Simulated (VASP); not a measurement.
A run of VASP 6.6.1:

Contents of INCAR:

```
SYSTEM = Hf12H
PREC     = Accurate       ! precision mode
ENCUT    = 520            ! plane-wave cutoff, eV
EDIFF    = 1E-6           ! SCF threshold, eV
ISMEAR   = -1             ! smearing method
SIGMA    = 0.1            ! smearing width, eV
LREAL    = .FALSE.        ! projectors in reciprocal space
LASPH    = .TRUE.         ! aspherical terms in the spheres
NELM     = 80             ! most SCF steps
ALGO     = Normal         ! electronic algorithm
ISIF     = 2              ! what is computed and relaxed
LWAVE    = .FALSE.        ! write WAVECAR
LCHARG   = .TRUE.         ! write CHGCAR
GGA      = PS             ! functional
LELF     = .TRUE.         ! ELF
LVHAR    = .TRUE.       
NBANDS   = 72             ! bands
```

KPOINTS

```
Automatic mesh
0
G
  2 2 2
  0 0 0
```

POSCAR

```
Hf12H
1.0
    6.4000000000      0.0000000000      0.0000000000
   -4.8000000000      8.3138440000      0.0000000000
    0.0000000000      0.0000000000      5.0624000000
Hf H
12 1
Direct
   -0.0005097369      0.0062786841     -0.0102323009
    0.1581461016      0.2102156355      0.4975900759
    0.0090725201      0.3202008602     -0.0009876738
    0.1865591769      0.5755580692      0.5112002212
    0.0227108996      0.6681145328      0.0194176675
    0.1629596484      0.8954461979      0.5066766751
    0.5019258541      0.0028386388      0.0074668142
    0.6515902520      0.2113703360      0.5016395386
    0.4819806574      0.3311825432     -0.0208794248
    0.6571733366      0.5581894488      0.5072495259
    0.5008481251      0.6717350001      0.0016197851
    0.6673631558      0.8872550411      0.5024099241
    0.8544595352      0.4317377136      0.2499604930
```

Potentials or basis: VASP PAW PBE potentials, release 64 (Hf_pv, H).

The run is started by

```console
$ cat potpaw_PBE.64/Hf_pv/POTCAR potpaw_PBE.64/H/POTCAR > POTCAR
$ mpirun -np 1 vasp_std > vasp.out
```

Hardware: 1 thread of Intel Xeon 8259CL (shared host).

Problem. Estimate the wall time of this run.

Solution. It took 7 min on 1 thread of Intel Xeon 8259CL, with other jobs on the host, peak memory 0.41 GiB. Counts: scf iterations 17, k points 8.
